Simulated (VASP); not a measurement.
A run of VASP 6.6.1 is set up as follows.

Contents of INCAR:

```
SYSTEM = LuBr5
PREC = Accurate ; ENCUT = 520
EDIFF = 1E-7 ; ISMEAR = 0
SIGMA = 0.1 ; LREAL = .FALSE.
LASPH = .TRUE. ; NELM = 100
ALGO = Normal ; ISIF = 2
LWAVE = .FALSE. ; LCHARG = .TRUE.
GGA = PE ; LELF = .TRUE.
LVHAR = .TRUE. ; NBANDS = 39
```

The input KPOINTS:

```
Automatic mesh
0
G
  3 3 4
  0 0 0
```

The input POSCAR:

```
LuBr5
1.0
    6.6376163000      0.0000000000      0.0000000000
   -3.3188081500      5.7483443400      0.0000000000
    0.0000000000      0.0000000000      5.2892669200
Lu Br
1 5
Direct
    0.0000000000      0.0000000000      0.0000000000
    0.3333333300      0.6666666700      0.0000000000
    0.6666666700      0.3333333300      0.0000000000
    0.5000000000      0.0000000000      0.5000000000
    0.5000000000      0.5000000000      0.5000000000
    0.0000000000      0.5000000000      0.5000000000
```

Potentials or basis: VASP PAW PBE potentials, release 64 (Lu, Br).

Launch:

```sh
$ cat potpaw_PBE.64/Lu/POTCAR potpaw_PBE.64/Br/POTCAR > POTCAR
$ mpirun -np 1 vasp_std > vasp.out
```

Question: Predict the band gap on the k mesh.

Answer: Zero (bands 30 and 31 overlap by 0.55 eV).

Question: Predict the pressure.

Answer: -2.4 GPa.

Stress tensor (GPa, compression positive):
```
-5.17  0.00  0.00
 0.00 -5.17  0.00
 0.00  0.00  3.04
```

Caveat: the k points lie up to 0.36 Å⁻¹ apart, too coarse for converged energies and pressures of a metal; spin-orbit coupling is left out, which moves the levels of the heavy elements.

The PBE single point behind this (6 atoms in its input) needed 1.9 min on one MPI rank of AMD EPYC 9R45 (Zen 5). The host was shared with other jobs, which can slow a run.
